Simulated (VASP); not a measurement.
# ReW4 in VASP: single point with PBE

Aim: the single point of ReW4 with PBE.

Program: VASP 6.6.1. These are calculated values, not measurements. Logs are shortened: lines on timing, memory, paths and dates and some standing lists are left out, and cuts for length are marked.

## Step 1: The cell of the first run

The cell holds a slab with vacuum, 5 atoms: a = 4.502 Å, b = 4.502 Å, c = 19.676 Å, α = 90.00°, β = 90.00°, γ = 120.00°.

## Step 2: Single point, PBE

File INCAR:

```
PREC     = Accurate       # precision mode
ENCUT    = 410            # plane-wave cutoff, eV
EDIFF    = 1E-6           # SCF threshold, eV
ISMEAR   = -1             # smearing method
SIGMA    = 0.08           # smearing width, eV
LREAL    = F              # projectors in reciprocal space
LASPH    = T              # aspherical terms in the spheres
NELM     = 120            # most SCF steps
ALGO     = Normal         # electronic algorithm
ISIF     = 2              # what is computed and relaxed
LWAVE    = F              # write WAVECAR
LCHARG   = F              # write CHGCAR
LDIPOL   = T            
IDIPOL   = 3            
DIPOL    = 0.5 0.5 0.500
GGA      = PE             # functional
NBANDS   = 44             # bands
GGA_COMPAT= F            
NELMDL   = -8
```

File KPOINTS:

```
Automatic mesh
0
Gamma
  9 9 1
```

File POSCAR:

```
ReW4
1.0
    4.5020337152      0.0000000000      0.0000000000
   -2.2510168576      3.8988755660      0.0000000000
    0.0000000000      0.0000000000     19.6759000000
W Re
4 1
Direct
    0.8333333333      0.1666666667      0.4198109027
    0.1666666667      0.8333333333      0.4561351372
    0.8333333333      0.1666666667      0.5438648734
    0.1666666667      0.8333333333      0.5801890921
    0.5000000000      0.5000000000      0.4999999946
```

Potentials or basis: VASP PAW PBE potentials, release 64 (W_sv, Re_sv_GW).

Run with:

```sh
> cat potpaw_PBE.64/W_sv/POTCAR potpaw_PBE.64/Re_sv_GW/POTCAR > POTCAR
> mpirun -np 1 vasp_std > vasp.out
```

OUTCAR:

```text
PREC = Accurate
   ENCUT = 410
   EDIFF = 1E-6
   ISMEAR = -1
   LREAL = F
   LASPH = T
   NELM = 120
   ISIF = 2
   GGA = PE
   NELMDL = -8

 ion  position               nearest neighbor table
   1  0.833  0.167  0.420-   3 2.44   2 2.70   2 2.70   2 2.70   5 3.04   5 3.04   5 3.04
   2  0.167  0.833  0.456-   4 2.44   1 2.70   1 2.70   1 2.70   5 2.74   5 2.74   5 2.74   3 3.12
                             3 3.12   3 3.12
   3  0.833  0.167  0.544-   1 2.44   4 2.70   4 2.70   4 2.70   5 2.74   5 2.74   5 2.74   2 3.12
                             2 3.12   2 3.12
   4  0.167  0.833  0.580-   2 2.44   3 2.70   3 2.70   3 2.70   5 3.04   5 3.04   5 3.04
   5  0.500  0.500  0.500-   2 2.74   2 2.74   2 2.74   3 2.74   3 2.74   3 2.74   1 3.04   1 3.04
                             1 3.04   4 3.04   4 3.04   4 3.04

  LATTYP: Found a hexagonal cell.
 ALAT       =     4.5020337152
 C/A-ratio  =     4.3704470568

  Lattice vectors:

 A1 = (   4.5020337152,   0.0000000000,   0.0000000000)
 A2 = (  -2.2510168576,   3.8988755660,   0.0000000000)
 A3 = (   0.0000000000,   0.0000000000,  19.6759000000)

Analysis of symmetry for initial positions (statically):
=====================================================================
 Subroutine PRICEL returns:
 Original cell was already a primitive cell.

 Routine SETGRP: Setting up the symmetry group for a
 hexagonal supercell.

 Subroutine GETGRP returns: Found 12 space group operations
 (whereof  4 operations were pure point group operations)
 out of a pool of 24 trial point group operations.

The static configuration has the point symmetry C_2h.
 The point group associated with its full space group is D_3d.

Analysis of symmetry for dynamics (positions and initial velocities):
=====================================================================
 Subroutine PRICEL returns:
 Original cell was already a primitive cell.

 Routine SETGRP: Setting up the symmetry group for a
 hexagonal supercell.

 Subroutine GETGRP returns: Found 12 space group operations
 (whereof  4 operations were pure point group operations)
 out of a pool of 24 trial point group operations.

The dynamic configuration has the point symmetry C_2h.
 The point group associated with its full space group is D_3d.

 Subroutine INISYM returns: Found 12 space group operations
 (whereof  4 operations are pure point group operations),
 and found     1 'primitive' translations

----------------------------------------------------------------------------------------

                                     Primitive cell

  volume of cell :     345.3685

  direct lattice vectors                    reciprocal lattice vectors
     4.502033715  0.000000000  0.000000000     0.222121837  0.128242103  0.000000000
    -2.251016858  3.898875566  0.000000000     0.000000000  0.256484205  0.000000000
     0.000000000  0.000000000 19.675900000     0.000000000  0.000000000  0.050823596

  length of vectors
     4.502033715  4.502033715 19.675900000     0.256484205  0.256484205  0.050823596

  position of ions in fractional coordinates (direct lattice)
     0.833333333  0.166666667  0.419810903
     0.166666667  0.833333333  0.456135137
     0.833333333  0.166666667  0.543864873
     0.166666667  0.833333333  0.580189092
     0.500000000  0.500000000  0.499999995

  ion indices of the primitive-cell ions
   primitive index   ion index
                 1           1
                 2           2
                 3           3
                 4           4
                 5           5

----------------------------------------------------------------------------------------

 KPOINTS: Automatic mesh

Automatic generation of k-mesh.
 Grid dimensions read from file:
 generate k-points for:    9    9    1

 Generating k-lattice:

  Cartesian coordinates                     Fractional coordinates (reciprocal lattice)
     0.024680204  0.014249123  0.000000000     0.111111111 -0.000000000  0.000000000
     0.000000000  0.028498245  0.000000000     0.000000000  0.111111111  0.000000000
     0.000000000  0.000000000  0.050823596     0.000000000  0.000000000  1.000000000

  Length of vectors
     0.028498245  0.028498245  0.050823596

  Shift w.r.t. Gamma in fractional coordinates (k-lattice)
     0.000000000  0.000000000  0.000000000

 Subroutine IBZKPT returns following result:
 ===========================================

 Found     12 irreducible k-points:

 Following reciprocal coordinates:
            Coordinates               Weight
  0.000000  0.000000  0.000000      1.000000
  0.111111  0.000000  0.000000      6.000000
  0.222222 -0.000000  0.000000      6.000000
  0.333333 -0.000000  0.000000      6.000000
  0.444444 -0.000000  0.000000      6.000000
  0.111111  0.111111  0.000000      6.000000
  0.222222  0.111111  0.000000     12.000000
  0.333333  0.111111  0.000000     12.000000
  0.444444  0.111111  0.000000      6.000000
  0.222222  0.222222  0.000000      6.000000
  0.333333  0.222222  0.000000     12.000000
  0.333333  0.333333  0.000000      2.000000
   k-points           NKPTS =     12   k-points in BZ     NKDIM =     12   number of bands    NBANDS=     44
   number of dos      NEDOS =    301   number of ions     NIONS =      5
   total plane-waves  NPLWV = 126000
   dimension x,y,z NGX =    30 NGY =   30 NGZ =  140
   dimension x,y,z NGXF=    60 NGYF=   60 NGZF=  280
   ions per type =               4   1
   NGX,Y,Z   is equivalent  to a cutoff of  11.08, 11.08, 11.83 a.u.
   NGXF,Y,Z  is equivalent  to a cutoff of  22.16, 22.16, 23.66 a.u.
 SYSTEM =  unknown system
   PREC   = accura    normal or accurate (medium, high low for compatibility)
   ISTART =      0    job   : 0-new  1-cont  2-samecut
   ICHARG =      2    charge: 1-file 2-atom 10-const
   ISPIN  =      1    spin polarized calculation?
   LNONCOLLINEAR =      F non collinear calculations
   LSORBIT =      F    spin-orbit coupling
   LASPH  =      T    aspherical Exc in radial PAW
   ENCUT  =  410.0 eV  30.13 Ry    5.49 a.u.   7.43  7.43 32.49*2*pi/ulx,y,z
   NELM   =    120;   NELMIN=  2; NELMDL= -8     # of ELM steps
   EDIFF  = 0.1E-05   stopping-criterion for ELM
   LREAL  =      F    real-space projection
   EDIFFG = 0.1E-04   stopping-criterion for IOM
   NSW    =      0    number of steps for IOM
   IBRION =     -1    ionic relax: 0-MD 1-quasi-New 2-CG
   NFREE  =      0    steps in history (QN), initial steepest desc. (CG)
   ISIF   =      2    stress and relaxation
   ISYM   =      2    0-nonsym 1-usesym 2-fastsym
   POTIM  = 0.5000    time-step for ionic-motion
   TEBEG  =    0.0;   TEEND  =   0.0 temperature during run
   PSTRESS=    0.0 pullay stress
   NELECT =      71.0000    total number of electrons
   NUPDOWN=      -1.0000    fix difference up-down
   EMIN   =  10.00;   EMAX   =-10.00  energy-range for DOS
   EFERMI =   0.00;   METHOD = LEGACY
   ISMEAR =    -1;   SIGMA  =   0.08  broadening in eV -4-tet -1-fermi 0-gaus
   EFERMI_NEDOS =   21; number of points for ismear=-14 and -15
   IALGO  =     38    algorithm
   IMIX   =      4    mixing-type and parameters
     AMIX     =   0.40;   BMIX     =  1.00
     AMIX_MAG =   1.60;   BMIX_MAG =  1.00
  volume/ion in A,a.u.               =      69.07       466.13
  Fermi-wavevector in a.u.,A,eV,Ry     =   0.966199  1.825852 12.701597  0.933541
  Thomas-Fermi vector in A             =   2.095981
   LORBIT       =      0    0 simple, 1 ext, 2 COOP (PROOUT), +10 PAW based schemes
   GGA     = PE    functional components
   LHFCALC =     F    Hartree Fock is set to
   AEXX    =    0.0000 exact exchange contribution
   IVDW    =     0    specifies the selected vdW correction
   LEPSILON=     F    determine dielectric tensor
   LRPA    =     F    only Hartree local field effects (RPA)
 non-spin polarized calculation
  energy-cutoff  :      410.00
  volume of cell :      345.37
 maximum number of plane-waves:      6549
 NGX is ok and might be reduce to    30
   NGX = 15   NGY = 15   NGZ = 65

 dipolmoment           0.000000      0.000000     -0.000000 electrons x Angstroem

 number of electron      71.0000032 magnetization

 dipolmoment           0.000000      0.000000      0.000001 electrons x Angstroem

 Free energy of the ion-electron system (eV)
  ---------------------------------------------------
  ext. energy  EPLUGINS =         0.00000000
  ---------------------------------------------------
  free energy    TOTEN  =       -57.79800929 eV

  energy without entropy =      -57.68225689  energy(sigma->0) =      -57.74013309

 E-fermi :  -0.2951     XC(G=0):  -4.2757

 val. band max:       -0.3156210776   @ k =   0.3333   0.2222   0.0000
 cond. band min:      -0.2518810458   @ k =   0.4444   0.1111   0.0000
 fundamental gap:      0.0637400317
 Fermi energy:        -0.2951206215

 k-point     1 :       0.0000    0.0000    0.0000
  band No.  band energies     occupation
      1     -80.8475      2.00000
      2     -74.4311      2.00000
      3     -74.3488      2.00000
      4     -74.2676      2.00000
      5     -74.2009      2.00000
      6     -42.7838      2.00000
[... 36 lines left out ...]
     43       1.8951      0.00000
     44       2.3011      0.00000

 k-point     2 :       0.1111    0.0000    0.0000
  band No.  band energies     occupation
      1     -80.8475      2.00000
      2     -74.4283      2.00000
      3     -74.3492      2.00000
      4     -74.2677      2.00000
      5     -74.2034      2.00000
      6     -42.7851      2.00000
[... 36 lines left out ...]
     43       1.9010      0.00000
     44       2.3938      0.00000

 k-point     3 :       0.2222   -0.0000    0.0000
  band No.  band energies     occupation
      1     -80.8474      2.00000
      2     -74.4203      2.00000
      3     -74.3513      2.00000
      4     -74.2669      2.00000
      5     -74.2104      2.00000
      6     -42.7883      2.00000
[... 36 lines left out ...]
     43       1.9338      0.00000
     44       2.3452      0.00000

 k-point     4 :       0.3333   -0.0000    0.0000
  band No.  band energies     occupation
      1     -80.8473      2.00000
      2     -74.4089      2.00000
      3     -74.3568      2.00000
      4     -74.2632      2.00000
      5     -74.2203      2.00000
      6     -42.7920      2.00000
[... 318 lines left out ...]
     43       2.0011      0.00000
     44       2.5638      0.00000

 k-point    11 :       0.3333    0.2222    0.0000
  band No.  band energies     occupation
      1     -80.8472      2.00000
      2     -74.3912      2.00000
      3     -74.3699      2.00000
      4     -74.2531      2.00000
      5     -74.2355      2.00000
      6     -42.7902      2.00000
[... 36 lines left out ...]
     43       1.9559      0.00000
     44       2.3234      0.00000

 k-point    12 :       0.3333    0.3333    0.0000
  band No.  band energies     occupation
      1     -80.8472      2.00000
      2     -74.3802      2.00000
      3     -74.3802      2.00000
      4     -74.2447      2.00000
      5     -74.2447      2.00000
      6     -42.7863      2.00000
[... 36 lines left out ...]
     43       1.4438      0.00000
     44       1.9172      0.00000

------------------------ aborting loop because EDIFF is reached ----------------------------------------

 vacuum level on the upper side and lower side of the slab       (xc-potential included)        -0.116        -0.116

  FORCE on cell =-STRESS in cart. coord.  units (eV):
  Direction    XX          YY          ZZ          XY          YZ          ZX
  --------------------------------------------------------------------------------------
  -------------------------------------------------------------------------------------
  Total       -4.7279701     -4.7279701      0.2961187      0.0000000      0.0000000      0.0000000
  in kB      -21.9332293    -21.9332293      1.3737058      0.0000000      0.0000000      0.0000000
  external PRESSURE =     -14.1642509 kB  Pullay stress =       0.0000000 kB

 VOLUME and BASIS-vectors are now :
 -----------------------------------------------------------------------------
  energy-cutoff  :      410.00
  volume of cell :      345.37
      direct lattice vectors                 reciprocal lattice vectors
     4.502033715  0.000000000  0.000000000     0.222121837  0.128242103  0.000000000
    -2.251016858  3.898875566  0.000000000     0.000000000  0.256484205  0.000000000
     0.000000000  0.000000000 19.675900000     0.000000000  0.000000000  0.050823596

 POSITION                                       TOTAL-FORCE (eV/Angst)
 -----------------------------------------------------------------------------------
      3.37653      0.64981      8.26016         0.000000      0.000000     -0.294930
     -1.12551      3.24906      8.97487         0.000000     -0.000000      0.276479
      3.37653      0.64981     10.70103        -0.000000      0.000000     -0.276479
     -1.12551      3.24906     11.41574        -0.000000     -0.000000      0.294930
      1.12551      1.94944      9.83795        -0.000000     -0.000000      0.000000
 -----------------------------------------------------------------------------------
    total drift:                                0.000000     -0.000000      0.000465

  FREE ENERGIE OF THE ION-ELECTRON SYSTEM (eV)
  ---------------------------------------------------
  free  energy   TOTEN  =       -57.7980092897 eV

  energy  without entropy=      -57.6822568887  energy(sigma->0) =      -57.74013309

 vacuum level on the upper side and lower side of the slab         3.553         3.553
```

Wall time 3.5 min (1 thread of Intel Xeon 6975P-C (Granite Rapids), shared host); peak memory 0.41 GiB.

What came out:

```yaml
Free_energy: -57.7980 eV
Largest_force: 0.295 eV/Å
Band_gap_on_the_k_mesh: zero (an odd number of electrons rules out a gap without spin polarisation)
```

Forces on the atoms (eV/Å):
```
W    0.000  0.000 -0.295
W    0.000  0.000  0.276
W    0.000  0.000 -0.276
W    0.000  0.000  0.295
Re   0.000  0.000  0.000
```

Caveat: spin-orbit coupling is left out, which moves the levels of the heavy elements.

The gap in the log of VASP goes by the Fermi energy; the results here count the filled bands.